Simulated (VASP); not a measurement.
# AlAs (F-43m) in VASP: a series of runs

Runs on AlAs. Level: PBE. Tasks: relaxation of cell and atoms.

Everything below comes from runs of VASP 6.6.1. Logs are shortened: lines on timing, memory, paths and dates and some standing lists are left out, and cuts for length are marked.

### Step 1. The cell of the first run

It takes space group F-43m (No. 216, cubic). Conventional cell: a = 5.661 Å, b = 5.661 Å, c = 5.661 Å, α = 90.00°, β = 90.00°, γ = 90.00°. Within 3.2 Å of Al (site symmetry -43m) lie 4 As at 2.45 Å. As (site symmetry -43m) has 4 Al at 2.45 Å within 3.2 Å.

### Step 2. Relaxation of cell and atoms, PBE

The input, INCAR:

```
PREC     = Accurate       # precision mode
ENCUT    = 500            # plane-wave cutoff, eV
EDIFF    = 1E-7           # SCF threshold, eV
ISMEAR   = 0              # smearing method
SIGMA    = 0.02           # smearing width, eV
LREAL    = F              # projectors in reciprocal space
LASPH    = T              # aspherical terms in the spheres
NELM     = 120            # most SCF steps
ALGO     = Normal         # electronic algorithm
ISIF     = 3              # what is computed and relaxed
LWAVE    = F              # write WAVECAR
LCHARG   = F              # write CHGCAR
GGA      = PE             # functional
IBRION   = 2              # ionic algorithm
NSW      = 100            # ionic steps
EDIFFG   = -0.005         # ionic threshold
GGA_COMPAT= F            
NELMIN   = 4
```

The input, KPOINTS:

```
Automatic mesh
0
Gamma
  8 8 8
```

The input, POSCAR:

```
AlAs
1.0
    0.0000000000      2.8304000000      2.8304000000
    2.8304000000      0.0000000000      2.8304000000
    2.8304000000      2.8304000000      0.0000000000
Al As
1 1
Direct
    0.0000000000      0.0000000000      0.0000000000
    0.2500000000      0.2500000000      0.2500000000
```

Potentials or basis: VASP PAW PBE potentials, release 64 (Al, As).

Launch:

```
$ cat potpaw_PBE.64/Al/POTCAR potpaw_PBE.64/As/POTCAR > POTCAR
$ mpirun -np 1 vasp_std > vasp.out
```

OUTCAR:

```text
PREC = Accurate
   ENCUT = 500
   EDIFF = 1E-7
   ISMEAR = 0
   LREAL = F
   LASPH = T
   NELM = 120
   ISIF = 3
   GGA = PE
   IBRION = 2
   NSW = 100
   EDIFFG = -0.005
   NELMIN = 4

 ion  position               nearest neighbor table
   1  0.000  0.000  0.000-   2 2.45   2 2.45   2 2.45   2 2.45
   2  0.250  0.250  0.250-   1 2.45   1 2.45   1 2.45   1 2.45

  LATTYP: Found a face centered cubic cell.
 ALAT       =     5.6608000000

  Lattice vectors:

 A1 = (   0.0000000000,   2.8304000000,   2.8304000000)
 A2 = (   2.8304000000,   0.0000000000,   2.8304000000)
 A3 = (   2.8304000000,   2.8304000000,   0.0000000000)

Analysis of symmetry for initial positions (statically):
=====================================================================
 Subroutine PRICEL returns:
 Original cell was already a primitive cell.

 Routine SETGRP: Setting up the symmetry group for a
 face centered cubic supercell.

 Subroutine GETGRP returns: Found 24 space group operations
 (whereof 24 operations were pure point group operations)
 out of a pool of 48 trial point group operations.

The static configuration has the point symmetry T_d .

Analysis of symmetry for dynamics (positions and initial velocities):
=====================================================================
 Subroutine PRICEL returns:
 Original cell was already a primitive cell.

 Routine SETGRP: Setting up the symmetry group for a
 face centered cubic supercell.

 Subroutine GETGRP returns: Found 24 space group operations
 (whereof 24 operations were pure point group operations)
 out of a pool of 48 trial point group operations.

The dynamic configuration has the point symmetry T_d .

 Subroutine INISYM returns: Found 24 space group operations
 (whereof 24 operations are pure point group operations),
 and found     1 'primitive' translations

----------------------------------------------------------------------------------------

                                     Primitive cell

  volume of cell :      45.3496

  direct lattice vectors                    reciprocal lattice vectors
     0.000000000  2.830400000  2.830400000    -0.176653477  0.176653477  0.176653477
     2.830400000  0.000000000  2.830400000     0.176653477 -0.176653477  0.176653477
     2.830400000  2.830400000  0.000000000     0.176653477  0.176653477 -0.176653477

  length of vectors
     4.002790067  4.002790067  4.002790067     0.305972797  0.305972797  0.305972797

  position of ions in fractional coordinates (direct lattice)
     0.000000000  0.000000000  0.000000000
     0.250000000  0.250000000  0.250000000

  ion indices of the primitive-cell ions
   primitive index   ion index
                 1           1
                 2           2

----------------------------------------------------------------------------------------

 KPOINTS: Automatic mesh

Automatic generation of k-mesh.
 Grid dimensions read from file:
 generate k-points for:    8    8    8

 Generating k-lattice:

  Cartesian coordinates                     Fractional coordinates (reciprocal lattice)
    -0.022081685  0.022081685  0.022081685     0.125000000  0.000000000  0.000000000
     0.022081685 -0.022081685  0.022081685     0.000000000  0.125000000  0.000000000
     0.022081685  0.022081685 -0.022081685     0.000000000  0.000000000  0.125000000

  Length of vectors
     0.038246600  0.038246600  0.038246600

  Shift w.r.t. Gamma in fractional coordinates (k-lattice)
     0.000000000  0.000000000  0.000000000

 Subroutine IBZKPT returns following result:
 ===========================================

 Found     29 irreducible k-points:

 Following reciprocal coordinates:
            Coordinates               Weight
  0.000000  0.000000  0.000000      1.000000
  0.125000  0.000000  0.000000      8.000000
  0.250000  0.000000  0.000000      8.000000
  0.375000  0.000000  0.000000      8.000000
  0.500000  0.000000  0.000000      4.000000
  0.125000  0.125000  0.000000      6.000000
[... 16 lines left out ...]
  0.500000  0.250000  0.125000     48.000000
 -0.375000  0.250000  0.125000     24.000000
 [... further k-points ...]
   k-points           NKPTS =     29   k-points in BZ     NKDIM =     29   number of bands    NBANDS=      8
   number of dos      NEDOS =    301   number of ions     NIONS =      2
   total plane-waves  NPLWV =  27000
   dimension x,y,z NGX =    30 NGY =   30 NGZ =   30
   dimension x,y,z NGXF=    60 NGYF=   60 NGZF=   60
   ions per type =               1   1
   NGX,Y,Z   is equivalent  to a cutoff of  12.46, 12.46, 12.46 a.u.
   NGXF,Y,Z  is equivalent  to a cutoff of  24.92, 24.92, 24.92 a.u.
 SYSTEM =  unknown system
   PREC   = accura    normal or accurate (medium, high low for compatibility)
   ISTART =      0    job   : 0-new  1-cont  2-samecut
   ICHARG =      2    charge: 1-file 2-atom 10-const
   ISPIN  =      1    spin polarized calculation?
   LNONCOLLINEAR =      F non collinear calculations
   LSORBIT =      F    spin-orbit coupling
   LASPH  =      T    aspherical Exc in radial PAW
   ENCUT  =  500.0 eV  36.75 Ry    6.06 a.u.   7.30  7.30  7.30*2*pi/ulx,y,z
   NELM   =    120;   NELMIN=  4; NELMDL= -5     # of ELM steps
   EDIFF  = 0.1E-06   stopping-criterion for ELM
   LREAL  =      F    real-space projection
   EDIFFG = -.5E-02   stopping-criterion for IOM
   NSW    =    100    number of steps for IOM
   IBRION =      2    ionic relax: 0-MD 1-quasi-New 2-CG
   NFREE  =      1    steps in history (QN), initial steepest desc. (CG)
   ISIF   =      3    stress and relaxation
   ISYM   =      2    0-nonsym 1-usesym 2-fastsym
   POTIM  = 0.5000    time-step for ionic-motion
   TEBEG  =    0.0;   TEEND  =   0.0 temperature during run
   PSTRESS=    0.0 pullay stress
   NELECT =       8.0000    total number of electrons
   NUPDOWN=      -1.0000    fix difference up-down
   EMIN   =  10.00;   EMAX   =-10.00  energy-range for DOS
   EFERMI =   0.00;   METHOD = LEGACY
   ISMEAR =     0;   SIGMA  =   0.02  broadening in eV -4-tet -1-fermi 0-gaus
   EFERMI_NEDOS =   21; number of points for ismear=-14 and -15
   IALGO  =     38    algorithm
   IMIX   =      4    mixing-type and parameters
     AMIX     =   0.40;   BMIX     =  1.00
     AMIX_MAG =   1.60;   BMIX_MAG =  1.00
  volume/ion in A,a.u.               =      22.67       153.02
  Fermi-wavevector in a.u.,A,eV,Ry     =   0.918150  1.735052 11.469706  0.843000
  Thomas-Fermi vector in A             =   2.043199
   LORBIT       =      0    0 simple, 1 ext, 2 COOP (PROOUT), +10 PAW based schemes
   GGA     = PE    functional components
   LHFCALC =     F    Hartree Fock is set to
   AEXX    =    0.0000 exact exchange contribution
   IVDW    =     0    specifies the selected vdW correction
   LEPSILON=     F    determine dielectric tensor
   LRPA    =     F    only Hartree local field effects (RPA)
 conjugate gradient relaxation of ions
 non-spin polarized calculation
 Gauss-broadening in eV      SIGMA  =   0.02
  energy-cutoff  :      500.00
  volume of cell :       45.35
 maximum number of plane-waves:      1174
 NGX is ok and might be reduce to    30

--------------------------------------- Ionic step        1  -------------------------------------------

 number of electron       8.0000000 magnetization

 Free energy of the ion-electron system (eV)
  ---------------------------------------------------
  ext. energy  EPLUGINS =         0.00000000
  ---------------------------------------------------
  free energy    TOTEN  =        -9.37337508 eV

  energy without entropy =       -9.37337508  energy(sigma->0) =       -9.37337508

 E-fermi :   4.0305     XC(G=0):  -9.0416

 val. band max:        3.8895653509   @ k =   0.0000   0.0000   0.0000
 cond. band min:       5.3241595831   @ k =   0.5000   0.5000   0.0000
 fundamental gap:      1.4345942322
 Fermi energy:         4.0305267199

 k-point     1 :       0.0000    0.0000    0.0000
  band No.  band energies     occupation
      1      -7.9753      2.00000
      2       3.8896      2.00000
      3       3.8896      2.00000
      4       3.8896      2.00000
      5       5.9507      0.00000
      6       8.1766      0.00000
      7       8.1766      0.00000
      8       8.1766      0.00000

 k-point     2 :       0.1250    0.0000    0.0000
  band No.  band energies     occupation
      1      -7.8223      2.00000
      2       2.4638      2.00000
      3       3.7283      2.00000
      4       3.7283      2.00000
      5       6.6912      0.00000
      6       8.4589      0.00000
      7       8.4589      0.00000
      8       8.5868      0.00000

 k-point     3 :       0.2500    0.0000    0.0000
  band No.  band energies     occupation
      1      -7.3976      2.00000
      2       0.5041      2.00000
      3       3.4103      2.00000
      4       3.4103      2.00000
      5       6.5079      0.00000
      6       8.8006      0.00000
      7       8.8006      0.00000
      8      10.3452      0.00000
[... 280 lines left out ...]
 VOLUME and BASIS-vectors are now :
 -----------------------------------------------------------------------------
  energy-cutoff  :      500.00
  volume of cell :       47.97
      direct lattice vectors                 reciprocal lattice vectors
     0.000000000  2.883866123  2.883866123    -0.173378367  0.173378367  0.173378367
     2.883866123  0.000000000  2.883866123     0.173378367 -0.173378367  0.173378367
     2.883866123  2.883866123 -0.000000000     0.173378367  0.173378367 -0.173378367

 POSITION                                       TOTAL-FORCE (eV/Angst)
 -----------------------------------------------------------------------------------
      2.88387      5.76773      2.88387         0.000000      0.000000     -0.000000
      1.44193      1.44193      1.44193        -0.000000     -0.000000      0.000000
 -----------------------------------------------------------------------------------
    total drift:                                0.000000      0.000000      0.000000

  FREE ENERGIE OF THE ION-ELECTRON SYSTEM (eV)
  ---------------------------------------------------
  free  energy   TOTEN  =        -9.3846882301 eV

  energy  without entropy=       -9.3846882301  energy(sigma->0) =       -9.38468823

--------------------------------------- Ionic step        3  -------------------------------------------

 number of electron       7.9999999 magnetization

 Free energy of the ion-electron system (eV)
  ---------------------------------------------------
  ext. energy  EPLUGINS =         0.00000000
  ---------------------------------------------------
  free energy    TOTEN  =        -9.38796358 eV

  energy without entropy =       -9.38796358  energy(sigma->0) =       -9.38796358

 E-fermi :   3.7258     XC(G=0):  -8.8950

 val. band max:        3.5738180470   @ k =   0.0000   0.0000   0.0000
 cond. band min:       5.0723296101   @ k =   0.5000   0.5000   0.0000
 fundamental gap:      1.4985115631
 Fermi energy:         3.7258061641

 k-point     1 :       0.0000    0.0000    0.0000
  band No.  band energies     occupation
      1      -8.0837      2.00000
      2       3.5738      2.00000
      3       3.5738      2.00000
      4       3.5738      2.00000
      5       5.3375      0.00000
      6       7.7966      0.00000
      7       7.7966      0.00000
      8       7.7966      0.00000

 k-point     2 :       0.1250    0.0000    0.0000
  band No.  band energies     occupation
      1      -7.9382      2.00000
      2       2.1492      2.00000
      3       3.4186      2.00000
      4       3.4186      2.00000
      5       6.1408      0.00000
      6       8.0689      0.00000
      7       8.0689      0.00000
      8       8.1507      0.00000

 k-point     3 :       0.2500    0.0000    0.0000
  band No.  band energies     occupation
      1      -7.5359      2.00000
      2       0.2537      2.00000
      3       3.1112      2.00000
      4       3.1112      2.00000
      5       6.0311      0.00000
      6       8.4141      0.00000
      7       8.4141      0.00000
      8       9.8067      0.00000
[... 244 lines left out ...]
 VOLUME and BASIS-vectors are now :
 -----------------------------------------------------------------------------
  energy-cutoff  :      500.00
  volume of cell :       47.10
      direct lattice vectors                 reciprocal lattice vectors
     0.000000000  2.866292182  2.866292182    -0.174441393  0.174441393  0.174441393
     2.866292182  0.000000000  2.866292182     0.174441393 -0.174441393  0.174441393
     2.866292182  2.866292182 -0.000000000     0.174441393  0.174441393 -0.174441393

 POSITION                                       TOTAL-FORCE (eV/Angst)
 -----------------------------------------------------------------------------------
      0.00000      0.00000      0.00000        -0.000000     -0.000000     -0.000000
      1.43315      1.43315      1.43315         0.000000      0.000000      0.000000
 -----------------------------------------------------------------------------------
    total drift:                                0.000000      0.000000      0.000000

  FREE ENERGIE OF THE ION-ELECTRON SYSTEM (eV)
  ---------------------------------------------------
  free  energy   TOTEN  =        -9.3879635831 eV

  energy  without entropy=       -9.3879635831  energy(sigma->0) =       -9.38796358

 reached required accuracy - stopping structural energy minimisation
```

Wall time 24 s (1 thread of Intel Xeon 8259CL, shared host); peak memory 0.17 GiB.

Results:

- Free energy: -9.3880 eV
- Relaxed volume: 23.55 Å³/atom
- Relaxed cell: a = 4.054 Å, b = 4.054 Å, c = 4.054 Å, α = 60.00°, β = 60.00°, γ = 60.00°
- Space group after relaxing (to 0.1 Å): F-43m (No. 216)
- Energy gained by relaxing: 7.3 meV/atom
- Ionic steps: 3
- Pressure after relaxing: 0.0 GPa
- Band gap on the k mesh: 1.50 eV (least direct gap 1.76 eV)

The path:
```
step  energy change (eV)  largest force (eV/Å)  pressure (GPa)  volume (Å³)
   1              0.0000                0.0000            2.77        45.35
   2             -0.0113                0.0000           -1.18        47.97
   3             -0.0146                0.0000            0.01        47.10
```

Final structure:
```
Al As
1.0
     0.00000    2.86629    2.86629
     2.86629    0.00000    2.86629
     2.86629    2.86629    0.00000
Al As
1 1
Direct
  0.00000 0.00000 0.00000
  0.25000 0.25000 0.25000
```

Levels at points of the mesh, in eV from the valence-band top:
| k point | band 2 | band 3 | band 4 | band 5 | band 6 | band 7 |
| --- | --- | --- | --- | --- | --- | --- |
| (0.00, 0.00, 0.00) | 0.00 | 0.00 | 0.00 | 1.76 | 4.22 | 4.22 |
| (0.50, 0.00, 0.00) | -5.41 | -0.80 | -0.80 | 2.00 | 4.65 | 4.65 |
| (0.50, 0.50, 0.00) | -5.30 | -2.09 | -2.09 | 1.50 | 2.29 | 10.04 |

A k mesh can miss the band edges. PBE usually gives volumes a little too large and moduli too small.

[end of part 1 of 2]
